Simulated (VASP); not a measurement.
A run of VASP 6.6.1:

The input INCAR:

```
PREC     = Accurate       # precision mode
ENCUT    = 520            # plane-wave cutoff, eV
EDIFF    = 1E-7           # SCF threshold, eV
ISMEAR   = 0              # smearing method
SIGMA    = 0.1            # smearing width, eV
LREAL    = F              # projectors in reciprocal space
LASPH    = T              # aspherical terms in the spheres
NELM     = 100            # most SCF steps
ALGO     = Normal         # electronic algorithm
ISIF     = 2              # what is computed and relaxed
LWAVE    = F              # write WAVECAR
LCHARG   = T              # write CHGCAR
LDIPOL   = T            
IDIPOL   = 3            
DIPOL    = 0.5 0.5 0.364
GGA      = PE             # functional
LELF     = T              # ELF
LVHAR    = T            
LVACPOTAV= T            
NBANDS   = 34             # bands
```

The input KPOINTS:

```
Automatic mesh
0
Gamma
  8 8 1
```

POSCAR

```
Si4W2Cl
1.0
    3.2290359795      0.0000000000      0.0000000000
    0.0000000000      3.2290359795      0.0000000000
    0.0000000000      0.0000000000     21.9368337387
Si W Cl
4 2 1
Direct
    0.0000000000      0.0000000000      0.1823417202
    0.0000000000      0.0000000000      0.3010024140
    0.5000000000      0.5000000000      0.3590131320
    0.5000000000      0.5000000000      0.4757675544
    0.5000000000      0.5000000000      0.2416720671
    0.0000000000      0.0000000000      0.4178417948
    0.5000000000      0.5000000000      0.5695764549
```

Potentials or basis: VASP PAW PBE potentials, release 64 (Si, W_sv, Cl).

Command:

```console
$ cat potpaw_PBE.64/Si/POTCAR potpaw_PBE.64/W_sv/POTCAR potpaw_PBE.64/Cl/POTCAR > POTCAR
$ mpirun -np 1 vasp_std > vasp.out
```

Hardware: 1 thread of Intel Xeon 8259CL, with other jobs on the host.

**Question.** How long does it take, and how much memory?

**Answer.** Wall time 6.8 min on 1 thread of Intel Xeon 8259CL, with other jobs on the host, peak memory 0.36 GiB. Counts: scf iterations 29, k points 15.
